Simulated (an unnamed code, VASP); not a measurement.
**One calculation of Ti, two programs**

INCAR

```
SYSTEM = Ti
PREC = Accurate
ENCUT = 520
EDIFF = 1E-7
ISMEAR = 0
SIGMA = 0.15
LREAL = .False.
LASPH = .True.
NELM = 80
ALGO = Fast
ISIF = 2
LWAVE = .False.
LCHARG = .False.
NBANDS = 12
```

The input KPOINTS:

```
regular mesh
0
Gamma
  20 20 20
  0 0 0
```

Contents of POSCAR:

```
Ti
1.0
    0.0000000000      2.1405714119      2.0005340298
    2.0355433753      0.0000000000      2.0005340298
    2.0355433753      2.1405714119      0.0000000000
Ti
1
Direct
    0.0000000000      0.0000000000      0.0000000000
```

Input for the unnamed code:

```yaml
crystal:
  lattice:
    - [0.0, 2.1405714119, 2.0005340298]
    - [2.0355433753, 0.0, 2.0005340298]
    - [2.0355433753, 2.1405714119, 0.0]
  atoms:
    - { symbol: Ti, position: [0.0, 0.0, 0.0] }
basis:
  ecutwfc: 520.0
kpoints:
  mp_grid: { grid: [20, 20, 20] }
hamiltonian:
  xc: lda
  pseudopotentials: { kind: paw, paw: { folder: soft_1 } }
scf:
  occupations: { method: gaussian, width: 0.15 }
output:
  forces: true
  stress: true
  eigenvalues: true
```

Change from the starting cell: normal strain along x +0.0175, normal strain along y +0.0700.

Alike in both runs: task single point; functional LDA; k mesh 20 × 20 × 20; occupations gaussian, width 0.15 eV; no spin polarisation.

```csv
,VASP,unnamed code
version,VASP 6.6.1,unnamed code
potentials or method,"VASP PAW LDA potentials, release 64 (Ti_sv), cutoff 520 eV","scalar-relativistic, plane waves, PAW"
valence electrons in the cell,12,12
```

The unnamed code gave:

| Property | Result |
| --- | --- |
| gap on the k mesh at the Fermi level (eV) | none |
| pressure (GPa) | -8.9 |
| traceless stress, the component that is largest in VASP (GPa) | -1.17 |

Which values does VASP return?

gap on the k mesh at the Fermi level (eV): none; pressure (GPa): -9.0; traceless stress, the component that is largest in VASP (GPa): -1.17.

LDA's correlation is that of Perdew and Zunger in VASP and of Perdew and Wang (1992) in the unnamed code. A gap of «none» marks a metal or a gap that the smearing closes.

Run times:

|  | unnamed code | VASP |
| --- | --- | --- |
| wall time | 5.2 s | not given |
| run on | 1 thread | 1 core |
| processor | AMD EPYC 9R45 (Zen 5) | Intel Xeon Platinum 8375C (Ice Lake) |
| launch command | `dft run input.yaml --threads 1 --pin off --max-ram 2048MiB --backend cpu --events-out ev --progress --plain --runs-dir out` | `mpirun -np 1 vasp_std > vasp.out` |

Each run was timed once on a shared host, so it is rough. A time includes anything else that the run computed. The unnamed code was a development build.
